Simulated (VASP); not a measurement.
# Mg9O8 (a cell with a defect) in VASP: a series of runs, part 2 of 2

VASP 6.6.1. Earlier steps stand in the parts before.

### 3 Single point, PBE+D3(BJ)

Contents of INCAR:

```
PREC = Accurate
ENCUT = 520
EDIFF = 1E-6
ISMEAR = -1
SIGMA = 0.05
LREAL = False
LASPH = True
NELM = 120
ALGO = Normal
ISIF = 2
LWAVE = False
LCHARG = True
GGA = PE
IVDW = 12
LELF = True
LVHAR = True
NBANDS = 47
GGA_COMPAT = False
```

Contents of KPOINTS:

```
regular mesh
0
Gamma
  2 2 2
```

Contents of POSCAR:

```
Mg9O8
1.0
    0.0000000000      4.1988000000      4.1988000000
    4.1988000000      0.0000000000      4.1988000000
    4.1988000000      4.1988000000      0.0000000000
Mg O
9 8
Direct
   -0.0018013480      0.0085823330     -0.0008582214
   -0.0581379204      0.0180264599      0.5220468944
    0.0026818377      0.5015879537     -0.0005895732
    0.0023948509      0.5016391588      0.5006510193
    0.5204621559      0.0154016624     -0.0529945461
    0.5199080690      0.0170955987      0.5219236449
    0.5029109507      0.5003628418      0.0004128561
    0.5317223969      0.4122096790      0.5306923407
    0.3811771220      0.8464619653      0.3896602601
    0.2561890302      0.2404754930      0.2539348147
    0.2303052062      0.2548453129      0.7599315281
    0.2431580452      0.7594112604      0.2340987901
    0.2419062589      0.7591892922      0.7698771077
    0.7598742498      0.2560448223      0.2288168048
    0.7601794560      0.2552278032      0.7600627560
    0.7629808517      0.7593276650      0.2403577213
    0.7584603934      0.7291122464      0.7582505716
```

Potentials or basis: VASP PAW PBE potentials, release 64 (Mg, O).

Launch:

```
$ cat potpaw_PBE.64/Mg/POTCAR potpaw_PBE.64/O/POTCAR > POTCAR
$ mpirun -np 1 vasp_std > vasp.out
```

OUTCAR:

```text
PREC = Accurate
   ENCUT = 520
   EDIFF = 1E-6
   ISMEAR = -1
   LREAL = False
   LASPH = True
   NELM = 120
   ISIF = 2
   GGA = PE
   IVDW = 12
 IVDW          = 12

 ion  position               nearest neighbor table
   1  0.998  0.009  0.999-  15 2.00  14 2.00  11 2.01  13 2.01  12 2.02  16 2.03   7 2.93   3 2.94
                             4 2.94   6 2.98   5 2.98   2 2.98   5 2.98   6 2.98   2 2.99   4 2.99
   2  0.942  0.018  0.522-  17 2.01  14 2.02  15 2.02   9 2.13  10 2.27  12 2.30  13 2.31   8 2.39
                             6 2.51   5 2.51   4 2.96   3 2.97   1 2.98   1 2.99   3 3.00   4 3.00
   3  0.003  0.502  0.999-  17 2.04  11 2.04  14 2.05  13 2.09  16 2.10  10 2.13   1 2.94   4 2.96
                             2 2.97   5 2.97   7 2.97   7 2.97   4 2.98   5 2.99   8 2.99   1 3.00
[... 621 lines left out ...]
  external pressure =      388.30 kB  Pullay stress =        0.00 kB

 VOLUME and BASIS-vectors are now :
 -----------------------------------------------------------------------------
  energy-cutoff  :      520.00
  volume of cell :      148.05
      direct lattice vectors                 reciprocal lattice vectors
     0.000000000  4.198800000  4.198800000    -0.119081642  0.119081642  0.119081642
     4.198800000  0.000000000  4.198800000     0.119081642 -0.119081642  0.119081642
     4.198800000  4.198800000  0.000000000     0.119081642  0.119081642 -0.119081642

 POSITION                                       TOTAL-FORCE (eV/Angst)
 -----------------------------------------------------------------------------------
      4.23123      8.38643      4.22727         0.009883     -0.012552      0.012820
      2.26766      6.14666      4.03038         0.003802      0.001627     -0.009113
      6.30239      4.20759      2.11733         0.000164     -0.001411     -0.008519
      4.20842      2.11219      2.11634         0.004045      0.005990     -0.005234
      4.04095      6.16160      2.24999        -0.008936      0.002236      0.006464
      2.26323      4.37444      2.25477        -0.013610      0.017966     -0.003459
[... 9 lines left out ...]
      4.19748      4.21282      6.39187        -0.023239      0.029916      0.070461
      6.24514      6.36837      6.24602         0.012005     -0.005068      0.007649
 -----------------------------------------------------------------------------------
    total drift:                                0.000459     -0.000417      0.000005

  FREE ENERGIE OF THE ION-ELECTRON SYSTEM (eV)
  ---------------------------------------------------
  free  energy   TOTEN  =       -87.1178614709 eV

  energy  without entropy=      -87.0844716064  energy(sigma->0) =      -87.10116654
```

OSZICAR:

```text
N       E                     dE             d eps       ncg     rms          rms(c)
DAV:   1     0.361896059129E+03    0.36190E+03   -0.33232E+04   768   0.129E+03
DAV:   2    -0.709521185886E+02   -0.43285E+03   -0.42023E+03   958   0.284E+02
DAV:   3    -0.950725567686E+02   -0.24120E+02   -0.23904E+02   936   0.682E+01
DAV:   4    -0.952560022741E+02   -0.18345E+00   -0.18288E+00   912   0.656E+00
DAV:   5    -0.952571973027E+02   -0.11950E-02   -0.11949E-02   894   0.527E-01    0.213E+01
DAV:   6    -0.816938621030E+02    0.13563E+02   -0.52749E+01   907   0.331E+01    0.604E+00
DAV:   7    -0.815402120775E+02    0.15365E+00   -0.12562E+00   836   0.528E+00    0.381E+00
DAV:   8    -0.814141477682E+02    0.12606E+00   -0.30677E-01   912   0.366E+00    0.760E-01
DAV:   9    -0.814021521473E+02    0.11996E-01   -0.38544E-02   952   0.120E+00    0.260E-01
DAV:  10    -0.814028071620E+02   -0.65501E-03   -0.12232E-02   864   0.538E-01    0.125E-01
DAV:  11    -0.814028543285E+02   -0.47167E-04   -0.10944E-03  1010   0.258E-01    0.642E-02
DAV:  12    -0.814028928844E+02   -0.38556E-04   -0.28133E-04   896   0.942E-02    0.323E-02
DAV:  13    -0.814028980367E+02   -0.51523E-05   -0.11240E-04   920   0.609E-02    0.110E-02
DAV:  14    -0.814028984196E+02   -0.38291E-06   -0.10484E-05   913   0.184E-02    0.527E-03
DAV:  15    -0.814028987133E+02   -0.29371E-06   -0.19866E-06   539   0.884E-03
   1 F= -.87117861E+02 E0= -.87101167E+02  d E =-.333899E-01
```

stdout:

```text
POSCAR found type information on POSCAR MgO
 POSCAR found :  2 types and      17 ions
 scaLAPACK will be used
 -----------------------------------------------------------------------------
|                                                                             |
|                                                                             |
|     You have a (more or less) 'large supercell' and for larger cells it     |
|     might be more efficient to use real-space projection operators.         |
|     Therefore, try LREAL= Auto in the INCAR file.                           |
|     Mind: For very accurate calculation, you might also keep the            |
|     reciprocal projection scheme (i.e. LREAL=.FALSE.).                      |
|                                                                             |
 -----------------------------------------------------------------------------

 LDA part: xc-table for (Slater+PW92), standard interpolation
 POSCAR, INCAR and KPOINTS ok, starting setup
 FFT: planning ... GRIDC
 FFT: planning ... GRID_SOFT
 FFT: planning ... GRID
 WAVECAR not read
 entering main loop
```

Wall time 2 min (1 thread of Intel Xeon 8481C, shared host); peak memory 0.33 GiB.

What came out:

| Quantity | Value |
| --- | --- |
| Free energy | -87.1179 eV |
| Pressure | 38.8 GPa |
| Largest force | 0.080 eV/Å |
| Band gap on the k mesh | zero (bands 33 and 34 overlap by 0.42 eV) |
| Dispersion energy per atom | -0.336 eV |

Forces on the atoms (eV/Å):
```
Mg   0.010 -0.013  0.013
Mg   0.004  0.002 -0.009
Mg   0.000 -0.001 -0.009
Mg   0.004  0.006 -0.005
Mg  -0.009  0.002  0.006
Mg  -0.014  0.018 -0.003
Mg   0.004  0.003  0.005
Mg   0.012 -0.017  0.015
Mg  -0.014 -0.005 -0.006
O   -0.012  0.015 -0.013
O   -0.019  0.021  0.015
O    0.002 -0.051 -0.024
O    0.039 -0.003 -0.021
O    0.014  0.018 -0.022
O   -0.011 -0.019 -0.020
O   -0.023  0.030  0.070
O    0.012 -0.005  0.008
```

Caveat: the k points lie up to 0.65 Å⁻¹ apart.
